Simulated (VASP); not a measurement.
The system is Bi3S2.

```xyz
5
Lattice="4.4496 2.5690 2.2768 -4.4496 2.5690 2.2768 0.0000 -5.1379 2.2768" Properties=species:S:1:pos:R:3 pbc="T T T"
Bi   -2.2248    1.2845    1.1384
Bi    0.0000   -2.5690    1.1384
Bi    2.2248    1.2845    1.1384
S     0.0000    0.0000    4.6923
S     0.0000    0.0000    2.1382
```

| Item | Value |
| --- | --- |
| Program | VASP 6.6.1 |
| Task | relaxation of cell and atoms |
| Functional | PBE |
| Potentials or basis | VASP PAW PBE potentials, release 64 (Bi_d, S) |
| Cutoff | 600 eV |
| k mesh | 6 × 6 × 6 |
| Occupations | gaussian, width 0.01 eV |
| Spin | no spin polarisation |

At the start: pressure 0.1 GPa; volume 31.23 Å³/atom.

Q: Where does the relaxation end?

A: Over 23 steps the energy falls by 37.3 meV/atom and the volume is 30.78 Å³/atom (-1.4 %); space group R-3m (No. 166, to 0.1 Å) before and after.

The path:
```csv
step,energy change (eV),largest force (eV/Å),pressure (GPa),volume (Å³)
1,0.0000,0.2197,0.05,156.16
2,-0.0094,0.2232,-0.13,156.39
3,-0.0445,0.3957,-0.62,157.07
4,-0.1429,0.3539,-1.23,158.26
5,0.3239,4.6067,0.91,159.97
6,-0.1512,0.2848,-1.28,158.44
7,-0.1592,0.1760,-1.11,159.01
8,-0.1631,0.0060,-1.25,158.80
9,-0.1665,0.0733,-1.03,158.32
10,-0.1674,0.1774,-0.86,157.92
11,-0.1702,0.1582,-0.76,157.51
12,-0.1766,0.1258,-0.48,156.30
13,-0.1807,0.0296,0.17,153.88
14,-0.1810,0.0710,-0.01,154.50
15,-0.1810,0.0637,0.01,154.40
16,-0.1814,0.0585,0.02,154.39
17,-0.1823,0.0436,0.00,154.34
18,-0.1839,0.0219,0.00,154.25
19,-0.1858,0.0224,-0.01,154.06
20,-0.1839,0.1185,-0.06,153.63
21,-0.1861,0.0457,-0.01,153.96
22,-0.1863,0.0254,0.01,153.87
23,-0.1864,0.0008,0.00,153.90
```

Final structure:
```xyz
5
Lattice="4.6237 2.6695 2.0781 -4.6237 2.6695 2.0781 0.0000 -5.3389 2.0781" Properties=species:S:1:pos:R:3 pbc="T T T"
Bi   -2.3118    1.3347    1.0391
Bi    0.0000   -2.6695    1.0391
Bi    2.3118    1.3347    1.0391
S     0.0000    0.0000    4.1954
S     0.0000    0.0000    2.0390
```

The PBE cell relaxation behind this (5 atoms in its input) needed 21 min (wall time) on one MPI rank of Intel Xeon 6975P-C (Granite Rapids). The command was `mpirun -np 1 vasp_std > vasp.out`. The host was shared with other jobs.
